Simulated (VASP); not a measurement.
# Sn (Cmce) in VASP: relaxation of cell and atoms with PBEsol

Aim: the relaxation of cell and atoms of Sn with PBEsol.

Everything below comes from runs of VASP 6.6.1. Logs are shortened: lines on timing, memory, paths and dates and some standing lists are left out, and cuts for length are marked.

### Step 1. The cell of the first run

It takes space group Cmce (No. 64, orthorhombic). Conventional cell: a = 4.134 Å, b = 13.114 Å, c = 5.470 Å, α = 90.00°, β = 90.00°, γ = 90.00°. Within 3.6 Å of Sn (site symmetry m) lie 3 Sn at 2.71 to 2.75 Å.

### Step 2. Relaxation of cell and atoms, PBEsol

INCAR

```
SYSTEM = Sn
PREC = Accurate
ENCUT = 500
EDIFF = 1E-7
ISMEAR = 0
SIGMA = 0.1
LREAL = .FALSE.
LASPH = .TRUE.
NELM = 120
ALGO = Normal
ISIF = 3
LWAVE = .FALSE.
LCHARG = .FALSE.
GGA = PS
IBRION = 2
NSW = 90
EDIFFG = -0.04
GGA_COMPAT = .FALSE.
NELMIN = 4
KPAR = 8
```

KPOINTS

```
regular mesh
0
G
  4 4 4
  0 0 0
```

POSCAR

```
Sn
1.0
    2.0670106638     -6.5569824684      0.0000000000
    2.0670106638      6.5569824684      0.0000000000
    0.0000000000      0.0000000000      5.4703968022
Sn
4
Direct
    0.0980000000      0.9020000000      0.9100000000
    0.5980000000      0.4020000000      0.5900000000
    0.9020000000      0.0980000000      0.0900000000
    0.4020000000      0.5980000000      0.4100000000
```

Potentials or basis: VASP PAW PBE potentials, release 64 (Sn_d).

Started as:

```console
cat potpaw_PBE.64/Sn_d/POTCAR > POTCAR
mpirun -np 8 vasp_std > vasp.out
```

OUTCAR:

```text
SYSTEM = Sn
   PREC = Accurate
   ENCUT = 500
   EDIFF = 1E-7
   ISMEAR = 0
   LREAL = .FALSE.
   LASPH = .TRUE.
   NELM = 120
   ISIF = 3
   GGA = PS
   IBRION = 2
   NSW = 90
   EDIFFG = -0.04
   NELMIN = 4

 ion  position               nearest neighbor table
   1  0.098  0.902  0.910-   2 2.71   2 2.71   3 2.75
   2  0.598  0.402  0.590-   1 2.71   1 2.71   4 2.75
   3  0.902  0.098  0.090-   4 2.71   4 2.71   1 2.75
   4  0.402  0.598  0.410-   3 2.71   3 2.71   2 2.75

  LATTYP: Found a base centered orthorhombic cell.
 ALAT       =     4.1340213276
 B/A-ratio  =     3.1722054381
 C/A-ratio  =     1.3232628399

  Lattice vectors:

 A1 = (   2.0670106638,  -6.5569824684,   0.0000000000)
 A2 = (   2.0670106638,   6.5569824684,   0.0000000000)
 A3 = (   0.0000000000,   0.0000000000,   5.4703968022)

Analysis of symmetry for initial positions (statically):
=====================================================================
 Subroutine PRICEL returns:
 Original cell was already a primitive cell.

 Routine SETGRP: Setting up the symmetry group for a
 base centered orthorhombic supercell.

 Subroutine GETGRP returns: Found  8 space group operations
 (whereof  4 operations were pure point group operations)
 out of a pool of  8 trial point group operations.

The static configuration has the point symmetry C_2h.
 The point group associated with its full space group is D_2h.

Analysis of symmetry for dynamics (positions and initial velocities):
=====================================================================
 Subroutine PRICEL returns:
 Original cell was already a primitive cell.

 Routine SETGRP: Setting up the symmetry group for a
 base centered orthorhombic supercell.

 Subroutine GETGRP returns: Found  8 space group operations
 (whereof  4 operations were pure point group operations)
 out of a pool of  8 trial point group operations.

The dynamic configuration has the point symmetry C_2h.
 The point group associated with its full space group is D_2h.

 Subroutine INISYM returns: Found  8 space group operations
 (whereof  4 operations are pure point group operations),
 and found     1 'primitive' translations

----------------------------------------------------------------------------------------

                                     Primitive cell

  volume of cell :     148.2844

  direct lattice vectors                    reciprocal lattice vectors
     2.067010664 -6.556982468  0.000000000     0.241895220 -0.076254589  0.000000000
     2.067010664  6.556982468  0.000000000     0.241895220  0.076254589  0.000000000
     0.000000000  0.000000000  5.470396802     0.000000000  0.000000000  0.182802096

  length of vectors
     6.875067431  6.875067431  5.470396802     0.253629769  0.253629769  0.182802096

  position of ions in fractional coordinates (direct lattice)
     0.098000000  0.902000000  0.910000000
     0.598000000  0.402000000  0.590000000
     0.902000000  0.098000000  0.090000000
     0.402000000  0.598000000  0.410000000

  ion indices of the primitive-cell ions
   primitive index   ion index
                 1           1
                 2           2
                 3           3
                 4           4

----------------------------------------------------------------------------------------

 KPOINTS: regular mesh

Automatic generation of k-mesh.
 Grid dimensions read from file:
 generate k-points for:    4    4    4

 Generating k-lattice:

  Cartesian coordinates                     Fractional coordinates (reciprocal lattice)
     0.060473805 -0.019063647  0.000000000     0.250000000  0.000000000  0.000000000
     0.060473805  0.019063647  0.000000000     0.000000000  0.250000000  0.000000000
     0.000000000  0.000000000  0.045700524     0.000000000  0.000000000  0.250000000

  Length of vectors
     0.063407442  0.063407442  0.045700524

  Shift w.r.t. Gamma in fractional coordinates (k-lattice)
     0.000000000  0.000000000  0.000000000

 Subroutine IBZKPT returns following result:
 ===========================================

 Found     21 irreducible k-points:

 Following reciprocal coordinates:
            Coordinates               Weight
  0.000000  0.000000  0.000000      1.000000
  0.250000  0.000000  0.000000      4.000000
  0.500000  0.000000  0.000000      2.000000
  0.250000  0.250000  0.000000      2.000000
  0.500000  0.250000  0.000000      4.000000
 -0.250000  0.250000  0.000000      2.000000
[... 13 lines left out ...]
 -0.250000  0.250000  0.500000      2.000000
  0.500000  0.500000  0.500000      1.000000
   k-points           NKPTS =     21   k-points in BZ     NKDIM =     21   number of bands    NBANDS=     33
   number of dos      NEDOS =    301   number of ions     NIONS =      4
   total plane-waves  NPLWV = 100000
   dimension x,y,z NGX =    50 NGY =   50 NGZ =   40
   dimension x,y,z NGXF=   100 NGYF=  100 NGZF=   80
   ions per type =               4
   NGX,Y,Z   is equivalent  to a cutoff of  12.09, 12.09, 12.16 a.u.
   NGXF,Y,Z  is equivalent  to a cutoff of  24.18, 24.18, 24.31 a.u.
 SYSTEM =  Sn
   PREC   = accura    normal or accurate (medium, high low for compatibility)
   ISTART =      0    job   : 0-new  1-cont  2-samecut
   ICHARG =      2    charge: 1-file 2-atom 10-const
   ISPIN  =      1    spin polarized calculation?
   LNONCOLLINEAR =      F non collinear calculations
   LSORBIT =      F    spin-orbit coupling
   LASPH  =      T    aspherical Exc in radial PAW
   ENCUT  =  500.0 eV  36.75 Ry    6.06 a.u.  12.53 12.53  9.97*2*pi/ulx,y,z
   NELM   =    120;   NELMIN=  4; NELMDL= -5     # of ELM steps
   EDIFF  = 0.1E-06   stopping-criterion for ELM
   LREAL  =      F    real-space projection
   EDIFFG = -.4E-01   stopping-criterion for IOM
   NSW    =     90    number of steps for IOM
   IBRION =      2    ionic relax: 0-MD 1-quasi-New 2-CG
   NFREE  =      1    steps in history (QN), initial steepest desc. (CG)
   ISIF   =      3    stress and relaxation
   ISYM   =      2    0-nonsym 1-usesym 2-fastsym
   POTIM  = 0.5000    time-step for ionic-motion
   TEBEG  =    0.0;   TEEND  =   0.0 temperature during run
   PSTRESS=    0.0 pullay stress
   NELECT =      56.0000    total number of electrons
   NUPDOWN=      -1.0000    fix difference up-down
   EMIN   =  10.00;   EMAX   =-10.00  energy-range for DOS
   EFERMI =   0.00;   METHOD = LEGACY
   ISMEAR =     0;   SIGMA  =   0.10  broadening in eV -4-tet -1-fermi 0-gaus
   EFERMI_NEDOS =   21; number of points for ismear=-14 and -15
   IALGO  =     38    algorithm
   IMIX   =      4    mixing-type and parameters
     AMIX     =   0.40;   BMIX     =  1.00
     AMIX_MAG =   1.60;   BMIX_MAG =  1.00
  volume/ion in A,a.u.               =      37.07       250.17
  Fermi-wavevector in a.u.,A,eV,Ry     =   1.183329  2.236168 19.051809  1.400268
  Thomas-Fermi vector in A             =   2.319566
   LORBIT       =      0    0 simple, 1 ext, 2 COOP (PROOUT), +10 PAW based schemes
   GGA     = PS    functional components
   LHFCALC =     F    Hartree Fock is set to
   AEXX    =    0.0000 exact exchange contribution
   IVDW    =     0    specifies the selected vdW correction
   LEPSILON=     F    determine dielectric tensor
   LRPA    =     F    only Hartree local field effects (RPA)
 conjugate gradient relaxation of ions
 non-spin polarized calculation
 Gauss-broadening in eV      SIGMA  =   0.10
  energy-cutoff  :      500.00
  volume of cell :      148.28
 maximum number of plane-waves:      3796
   NGX = 25   NGY = 25   NGZ = 19

--------------------------------------- Ionic step        1  -------------------------------------------

 number of electron      56.0000008 magnetization

 Free energy of the ion-electron system (eV)
  ---------------------------------------------------
  ext. energy  EPLUGINS =         0.00000000
  ---------------------------------------------------
  free energy    TOTEN  =       -14.41343913 eV

  energy without entropy =      -14.39912440  energy(sigma->0) =      -14.40628177

------------------------ aborting loop because EDIFF is reached ----------------------------------------

  FORCE on cell =-STRESS in cart. coord.  units (eV):
  Direction    XX          YY          ZZ          XY          YZ          ZX
  --------------------------------------------------------------------------------------
  -------------------------------------------------------------------------------------
  Total        5.6618310      0.1339607      3.6882693      0.0000000     -0.0000000      0.0000000
  in kB       61.1747101      1.4474127     39.8508550      0.0000000     -0.0000000      0.0000000
  external PRESSURE =      34.1576593 kB  Pullay stress =       0.0000000 kB
[... 95 lines left out ...]
  FREE ENERGIE OF THE ION-ELECTRON SYSTEM (eV)
  ---------------------------------------------------
  free  energy   TOTEN  =       -14.6794052456 eV

  energy  without entropy=      -14.6638474411  energy(sigma->0) =      -14.67162634

 E-fermi :   4.3078     XC(G=0):  -8.7974

 val. band max:        4.2716226641   @ k =   0.2500   0.2500   0.2500
 cond. band min:       4.3325845251   @ k =  -0.2500   0.2500   0.0000
 fundamental gap:      0.0609618611
 Fermi energy:         4.3078279629

 k-point     1 :       0.0000    0.0000    0.0000
  band No.  band energies     occupation
      1     -17.1393      2.00000
      2     -17.0716      2.00000
      3     -17.0554      2.00000
      4     -17.0117      2.00000
      5     -16.9849      2.00000
      6     -16.9516      2.00000
[... 745 lines left out ...]
     32       7.2378      0.00000
     33       7.8970      0.00000

 E-fermi :   6.7475     XC(G=0):  -9.9811

 val. band max:        6.6750397549   @ k =  -0.2500   0.2500   0.2500
 cond. band min:       6.8199952761   @ k =   0.5000   0.2500   0.0000
 fundamental gap:      0.1449555212
 Fermi energy:         6.7474684140

 k-point     1 :       0.0000    0.0000    0.0000
  band No.  band energies     occupation
      1     -14.6193      2.00000
      2     -14.5712      2.00000
      3     -14.5670      2.00000
      4     -14.5556      2.00000
      5     -14.5278      2.00000
      6     -14.5233      2.00000
[... 745 lines left out ...]
     32       9.6704      0.00000
     33      10.0010      0.00000

[... ionic steps 4 to 31 ...]

--------------------------------------- Ionic step       32  -------------------------------------------

 number of electron      56.0000007 magnetization

------------------------ aborting loop because EDIFF is reached ----------------------------------------

  FORCE on cell =-STRESS in cart. coord.  units (eV):
  Direction    XX          YY          ZZ          XY          YZ          ZX
  --------------------------------------------------------------------------------------
  -------------------------------------------------------------------------------------
  Total        0.3690152      0.1926567      0.3422076      0.0000000     -0.0000000      0.0000000
  in kB        5.1849867      2.7069959      4.8083166      0.0000000     -0.0000000      0.0000000
  external PRESSURE =       4.2334331 kB  Pullay stress =       0.0000000 kB
[... 61 lines left out ...]
  energy  without entropy=      -16.6627085994  energy(sigma->0) =      -16.66583459

--------------------------------------- Ionic step       34  -------------------------------------------

 number of electron      56.0000008 magnetization

 Free energy of the ion-electron system (eV)
  ---------------------------------------------------
  ext. energy  EPLUGINS =         0.00000000
  ---------------------------------------------------
  free energy    TOTEN  =       -16.67088408 eV

  energy without entropy =      -16.66456901  energy(sigma->0) =      -16.66772654

 E-fermi :   7.2462     XC(G=0): -10.1409

 val. band max:        7.2112152487   @ k =   0.2500   0.2500   0.0000
 cond. band min:       7.3301762391   @ k =   0.5000   0.2500   0.0000
 fundamental gap:      0.1189609904
 Fermi energy:         7.2461664779

 k-point     1 :       0.0000    0.0000    0.0000
  band No.  band energies     occupation
      1     -14.2665      2.00000
      2     -14.2293      2.00000
      3     -14.2268      2.00000
      4     -14.2238      2.00000
      5     -14.1825      2.00000
      6     -14.1632      2.00000
[... 776 lines left out ...]
  FREE ENERGIE OF THE ION-ELECTRON SYSTEM (eV)
  ---------------------------------------------------
  free  energy   TOTEN  =       -16.6708840800 eV

  energy  without entropy=      -16.6645690063  energy(sigma->0) =      -16.66772654

 reached required accuracy - stopping structural energy minimisation
```

Wall time 21 min (8 MPI ranks of Intel Xeon Platinum 8375C at 2.90GHz (Ice Lake), shared host); peak memory 0.38 GiB.

Results:

```
Free energy                           : -16.6709 eV
Relaxed volume                        : 28.75 Å³/atom
Relaxed cell                          : a = 5.896 Å, b = 5.896 Å, c = 4.169 Å, α = 90.00°, β = 90.00°, γ = 127.50°
Space group after relaxing (to 0.1 Å) : Cmce (No. 64)
Energy gained by relaxing             : 564.4 meV/atom
Ionic steps                           : 34
Pressure after relaxing               : -0.1 GPa
Largest force after relaxing          : 0.033 eV/Å
Band gap on the k mesh                : zero (bands 28 and 29 overlap by 2.12 eV)
```

Forces on the atoms (eV/Å):
```
Sn   0.000  0.011  0.031
Sn   0.000  0.011 -0.031
Sn   0.000 -0.011 -0.031
Sn   0.000 -0.011  0.031
```

The path:
```csv
step,energy change (eV),largest force (eV/Å),pressure (GPa),volume (Å³)
1,0.0000,1.2159,3.42,148.28
2,-0.2241,0.3997,-1.80,165.72
3,-0.2660,0.3390,-0.60,160.17
4,-0.3044,0.3764,-0.61,157.74
5,-0.4330,0.5521,-0.58,150.53
6,-0.7920,1.1632,-0.28,136.42
7,-1.2288,1.9523,6.87,109.54
8,-1.2328,1.9389,6.92,109.42
9,-1.2441,1.8991,7.07,109.04
10,-1.2637,1.8243,7.39,108.28
11,-1.2922,1.6787,8.11,106.78
12,-1.2880,1.2991,10.01,103.78
13,-1.3006,1.4761,9.09,105.12
14,-1.3283,1.4341,8.86,105.37
15,-1.4076,1.3124,8.18,106.15
16,-1.5484,1.0854,6.87,107.70
17,-1.7635,0.7350,4.61,110.84
18,-1.9856,0.3732,1.20,117.28
19,-2.0195,0.2821,-0.06,120.44
20,-2.0232,0.2505,-0.55,121.82
21,-2.0313,0.2361,-0.53,121.69
22,-2.0543,0.1860,-0.46,121.29
23,-2.0911,0.1262,-0.33,120.46
24,-2.1291,0.2733,0.27,118.66
25,-2.0685,0.8765,2.66,114.55
26,-2.1326,0.3423,0.51,118.09
27,-2.1586,0.2966,0.01,118.83
28,-2.2138,0.1197,-1.33,120.79
29,-2.2290,0.1686,-0.82,118.67
30,-2.2337,0.2115,-0.41,117.00
31,-2.2503,0.1489,-0.04,115.55
32,-2.2554,0.0867,0.42,114.03
33,-2.2555,0.0936,0.36,114.23
34,-2.2574,0.0330,-0.07,114.99
```

Final structure:
```
CELL_PARAMETERS angstrom
2.60771 -5.28830 0.00000
2.60771 5.28830 0.00000
0.00000 0.00000 4.16914
ATOMIC_POSITIONS crystal
Sn 0.14262 0.85738 0.95804
Sn 0.64262 0.35738 0.54196
Sn 0.85738 0.14262 0.04196
Sn 0.35738 0.64262 0.45804
```

Caveat: the k points lie up to 0.38 Å⁻¹ apart in the final cell, too coarse for converged energies and pressures of a metal; the volume moved by over 15 % at a fixed basis, so the end points are rough; the PAW data sets were made with another functional, which shifts forces and pressure a little; spin-orbit coupling is left out, which moves the levels of the heavy elements.

The gap in the log of VASP goes by the Fermi energy; the results here count the filled bands.